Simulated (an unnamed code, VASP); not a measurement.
Two plane-wave programs on SiC3

File INCAR:

```
SYSTEM = SiC3
PREC = Accurate
ENCUT = 520
EDIFF = 1E-6
ISMEAR = 0
SIGMA = 0.02
LREAL = .False.
LASPH = .True.
NELM = 80
ALGO = Normal
ISIF = 2
LWAVE = .False.
LCHARG = .True.
GGA = PE
LELF = .True.
LVHAR = .True.
NBANDS = 26
```

Contents of KPOINTS:

```
Automatic mesh
0
Gamma
  6 6 6
  0 0 0
```

Contents of POSCAR:

```
SiC3
1.0
    2.8158357301      1.6257235168      3.3279791258
   -2.8158357301      1.6257235168      3.3279791258
    0.0000000000     -3.2514470335      3.3279791258
Si C
2 6
Direct
    0.6230388063      0.6230388063      0.6230388063
    0.3769611937      0.3769611937      0.3769611937
    0.7091980701      0.1459817851      0.1459817851
    0.8540182149      0.2908019299      0.8540182149
    0.1459817851      0.7091980701      0.1459817851
    0.2908019299      0.8540182149      0.8540182149
    0.1459817851      0.1459817851      0.7091980701
    0.8540182149      0.8540182149      0.2908019299
```

Input for the unnamed code:

```yaml
crystal:
  lattice:
    - [2.8158357301, 1.6257235168, 3.3279791258]
    - [-2.8158357301, 1.6257235168, 3.3279791258]
    - [0.0, -3.2514470335, 3.3279791258]
  atoms:
    - { symbol: Si, position: [0.6230388063, 0.6230388063, 0.6230388063] }
    - { symbol: Si, position: [0.3769611937, 0.3769611937, 0.3769611937] }
    - { symbol: C, position: [0.7091980701, 0.1459817851, 0.1459817851] }
    - { symbol: C, position: [0.8540182149, 0.2908019299, 0.8540182149] }
    - { symbol: C, position: [0.1459817851, 0.7091980701, 0.1459817851] }
    - { symbol: C, position: [0.2908019299, 0.8540182149, 0.8540182149] }
    - { symbol: C, position: [0.1459817851, 0.1459817851, 0.7091980701] }
    - { symbol: C, position: [0.8540182149, 0.8540182149, 0.2908019299] }
basis:
  ecutwfc: 420
kpoints:
  mp_grid: { grid: [6, 6, 6] }
  band_path:
    path:
      - [[0.0, 0.0, 0.0], [0.5, 0.5, 0.5], [0.67424405, 0.32575595, 0.5]]
      - [[0.5, -0.32575595, 0.32575595], [0.5, 0.0, 0.0], [0.0, 0.0, 0.0], [0.41287798, -0.41287798, 0.0]]
      - [[0.58712202, 0.0, 0.41287798], [0.5, 0.0, 0.5], [0.0, 0.0, 0.0]]
    npoints: 14
hamiltonian:
  xc: pbe
scf:
  occupations: { method: gaussian, width: 0.02 }
  n_extra_bands: 20
output:
  forces: true
  stress: true
  eigenvalues: true
  populations: true
  dos: { projected: true, de: 0.02, nscf_kmesh: { grid: [9, 9, 9] } }
  bader: true
  write_density: true
  write_potential: true
  elf: true
  volumetric_format: npy
```

Alike in both runs: task single point; functional PBE; k mesh 6 × 6 × 6; occupations gaussian, width 0.02 eV; no spin polarisation.

|  | VASP | unnamed code |
| --- | --- | --- |
| version | VASP 6.6.1 | unnamed code |
| potentials or method | VASP PAW PBE potentials, release 64 (Si, C) | scalar-relativistic, plane waves, PAW |
| plane-wave cutoff (eV) | 520 | 420 |
| valence electrons in the cell | 32 | 32 |

```csv
,VASP,unnamed code,unnamed code less VASP
gap on the k mesh at the Fermi level (eV),0.90,0.89,-0.002
least direct gap on the mesh (eV),1.75,1.74,-0.003
pressure (GPa),0.1,0.0,-0.15
"traceless stress, the component that is largest in VASP (GPa)",-0.21,0.03,+0.242
rms of the force components (eV/Å),0.026,0.001,-0.0253
```

Atom by atom the forces differ by 0.026 eV/Å (rms over components).

Cost of the runs:

- unnamed code: 126 s of wall time on 1 thread of an Arm Neoverse V2, started by `dft run input.yaml --threads 1 --pin off --max-ram 2560MiB --backend cpu --events-out ev --progress --plain --runs-dir out`.

Each time is that of a single run on a host shared with other jobs, which can slow it. A run may also have computed things that aren't shown. The unnamed code was a development build.
